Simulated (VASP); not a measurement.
Mo: single point with PBEsol

Mo:

```xyz
1
Lattice="-1.6496 1.5710 1.5710 1.6496 -1.5710 1.5710 1.6496 1.5710 -1.5710" Properties=species:S:1:pos:R:3 pbc="T T T"
Mo    0.0000    0.0000    0.0000
```

This cell differs from its parent crystal: strain +0.0500 x Voigt [1, 0, 0, 0, 0, 0].

- Program: VASP 6.6.1
- Task: single point
- Functional: PBEsol
- Potentials or basis: VASP PAW PBE potentials, release 64 (Mo_sv)
- Cutoff: 520 eV
- k mesh: 22 × 22 × 22
- Occupations: gaussian, width 0.15 eV
- Spin: no spin polarisation
- Dipole correction: no
- Further INCAR settings: ALGO = Fast; EDIFF = 1e-06; NBANDS = 13

```yaml
Pressure: -14.2 GPa
Band_gap_on_the_k_mesh: zero (bands 7 and 8 overlap by 4.69 eV)
```

Stress tensor (GPa, compression positive):
```
-22.75   0.00   0.00
  0.00  -9.86   0.00
  0.00   0.00  -9.86
```

Levels at points of the mesh, in eV from the Fermi level:
```
           k point  band 5  band 6  band 7  band 8  band 9  band 10
(0.00, 0.00, 0.00)   -7.13   -1.42   -1.42   -0.91    1.24     1.89
(0.50, 0.00, 0.00)   -5.13   -3.56    1.73    2.04    2.42     4.58
(0.00, 0.50, 0.00)   -5.07   -3.01    1.23    1.36    2.24     4.45
(0.50, 0.50, 0.50)   -5.20   -5.08    3.69    3.86    3.86     7.90
```

Run time: 98 s on 1 thread of AMD EPYC 9R45 96-Core Processor (Zen 5) (shared host), peak memory 0.24 GiB.

Caveat: the cell differs from its parent crystal (strain +0.0500 x Voigt [1, 0, 0, 0, 0, 0]); the stress differs along the axes, from -23 to -10 GPa; the PAW data sets were made with another functional, which shifts forces and pressure a little.
